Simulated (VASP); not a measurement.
**Al6Cu4H3N: single point with PBEsol**

System: Al6Cu4H3N, a slab with vacuum.

```
Al Cu N H
1.0
     4.82785    0.00000    0.00000
    -2.41392    4.23776    0.00000
     0.00000    0.00000   25.15698
Al Cu N H
6 4 1 3
Direct
  0.75000 0.50000 0.33788
  0.25000 0.50000 0.39898
  0.91060 0.82148 0.45157
  0.59027 0.18113 0.45095
  0.25137 0.50317 0.51041
  0.74865 0.49823 0.56090
  0.75000 0.00000 0.36843
  0.25000 0.00000 0.36843
  0.25167 0.00313 0.53566
  0.75118 0.00406 0.53551
  0.78151 0.59654 0.64222
  0.67686 0.73587 0.64576
  0.68219 0.41186 0.66875
  0.02132 0.73882 0.64968
```

| Quantity | Value |
| --- | --- |
| Program | VASP 6.6.1 |
| Task | single point |
| Functional | PBEsol |
| Potentials or basis | VASP PAW PBE potentials, release 64 (Al, Cu, N, H) |
| Cutoff | 520 eV |
| k mesh | 7 × 7 × 1 |
| Occupations | gaussian, width 0.1 eV |
| Spin | no spin polarisation |
| Dipole correction | yes |
| Further INCAR settings | ALGO = Normal; EDIFF = 1e-07; NBANDS = 48 |

```yaml
Largest_force: 0.619 eV/Å
Band_gap_on_the_k_mesh: zero (bands 35 and 36 overlap by 1.13 eV)
```

Forces on the atoms (eV/Å):
```
Al   0.003 -0.001  0.619
Al  -0.001  0.012 -0.135
Al   0.000 -0.008  0.002
Al   0.000  0.008  0.004
Al   0.002  0.000 -0.011
Al  -0.002  0.006  0.015
Cu   0.007 -0.003 -0.265
Cu  -0.012 -0.006 -0.265
Cu   0.001 -0.003  0.027
Cu   0.001 -0.004  0.021
N    0.001  0.011  0.019
H   -0.009 -0.011 -0.007
H    0.000  0.010 -0.019
H    0.009 -0.011 -0.006
```

Levels at points of the mesh, in eV from the Fermi level:
```tsv
k point	band 33	band 34	band 35	band 36	band 37	band 38
(0.00, 0.00, 0.00)	-1.19	-1.09	-0.62	-0.57	-0.23	0.02
```

Wall time 28 min on 1 thread of Oxide Virtual Turin-like Processor, on a shared host, peak memory 0.83 GiB.

Caveat: the PAW data sets were made with another functional, which shifts forces and pressure a little. With open d or f shells a metallic result of PBEsol can be an artefact of self-interaction; +U or a hybrid may open a gap.
